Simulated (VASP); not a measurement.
Input of a VASP 6.6.1 run:

The input INCAR:

```
PREC = Accurate
ENCUT = 400
EDIFF = 1E-6
ISMEAR = -1
SIGMA = 0.1
LREAL = F
LASPH = T
NELM = 120
ALGO = Normal
ISIF = 2
LWAVE = F
LCHARG = T
GGA = RE
LELF = T
LVHAR = T
NBANDS = 39
GGA_COMPAT = F
```

The input KPOINTS:

```
Automatic mesh
0
Gamma
  4 4 3
  0 0.5 0.5
```

POSCAR

```
Hf2Pt
1.0
    4.7318730000      0.3030920000     -1.4527220000
   -0.7797970000      4.2245810000      0.8616350000
    0.1119520000     -0.1973680000      5.8737580000
Hf Pt
4 2
Direct
    0.3858240000      0.8290470000      0.5410980000
    0.2150250000      0.2852650000      0.8208970000
    0.8727970000      0.4361960000      0.3648820000
    0.8730010000      0.7710020000      0.9346650000
    0.3479890000      0.5504770000      0.1893140000
    0.6765230000      0.2912830000      0.7319500000
```

Potentials or basis: VASP PAW PBE potentials, release 64 (Hf_pv, Pt).

Run with:

```bash
$ cat potpaw_PBE.64/Hf_pv/POTCAR potpaw_PBE.64/Pt/POTCAR > POTCAR
$ mpirun -np 1 vasp_std > vasp.out
```

Predict the band gap on the k mesh.

zero (bands 30 and 31 overlap by 0.11 eV).

Estimate the largest force.

2.494 eV/Å.

Estimate the pressure.

29.1 GPa.

Forces in eV/Å, atoms in the order of the input:
```
Hf  -1.743  1.176 -1.341
Hf   0.933 -0.398  1.059
Hf   0.038 -1.999 -1.026
Hf   0.211  0.059  1.628
Pt   0.468  0.430 -0.145
Pt   0.092  0.733 -0.174
```

Caveat: the k points lie up to 0.37 Å⁻¹ apart; the PAW data sets were made with another functional, which shifts forces and pressure a little; spin-orbit coupling is left out, which moves the levels of the heavy elements.

Timing: the revPBE single point behind this (6 atoms in its input) took 62 s of wall time on one MPI rank of Intel Xeon 8481C. The host was shared with other jobs, which can slow a run.
